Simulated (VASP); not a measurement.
Cd: single point with PBEsol

Cd:

```
CELL_PARAMETERS angstrom
2.92730 0.00000 0.00000
-1.46365 2.53512 0.00000
0.00000 0.00000 5.72664
ATOMIC_POSITIONS crystal
Cd 0.33333 0.66667 0.25000
Cd 0.66667 0.33333 0.75000
```

```json
{
 "Program": "VASP 6.6.1",
 "Task": "single point",
 "Functional": "PBEsol",
 "Potentials or basis": "VASP PAW PBE potentials, release 64 (Cd)",
 "Cutoff": "500 eV",
 "k mesh": "12 × 12 × 6",
 "Occupations": "fermi-dirac, width 0.1 eV",
 "Spin": "no spin polarisation"
}
```

```
Pressure               : 0.4 GPa
Band gap on the k mesh : zero (bands 12 and 13 overlap by 4.46 eV)
```

Stress tensor (GPa, compression positive):
```
0.50 0.00 0.00
0.00 0.50 0.00
0.00 0.00 0.21
```

Levels at points of the mesh, in eV from the Fermi level:
| k point | band 9 | band 10 | band 11 | band 12 | band 13 | band 14 | band 15 | band 16 |
| --- | --- | --- | --- | --- | --- | --- | --- | --- |
| (0.00, 0.00, 0.00) | -8.65 | -8.43 | -8.43 | -3.42 | -3.26 | 9.68 | 14.14 | 14.86 |
| (0.50, 0.00, 0.00) | -8.11 | -8.10 | -2.30 | -1.69 | 1.83 | 3.03 | 3.12 | 5.23 |
| (0.00, 0.00, 0.50) | -8.53 | -8.53 | -7.52 | -7.52 | 3.17 | 3.17 | 15.18 | 15.18 |
| (0.50, 0.00, 0.50) | -8.10 | -8.10 | -1.56 | -1.56 | 0.24 | 0.24 | 7.78 | 7.78 |

Wall time 30 s on 1 thread of Intel Xeon 8481C, with other jobs on the host, peak memory 0.19 GiB.

Caveat: the PAW data sets were made with another functional, which shifts forces and pressure a little.
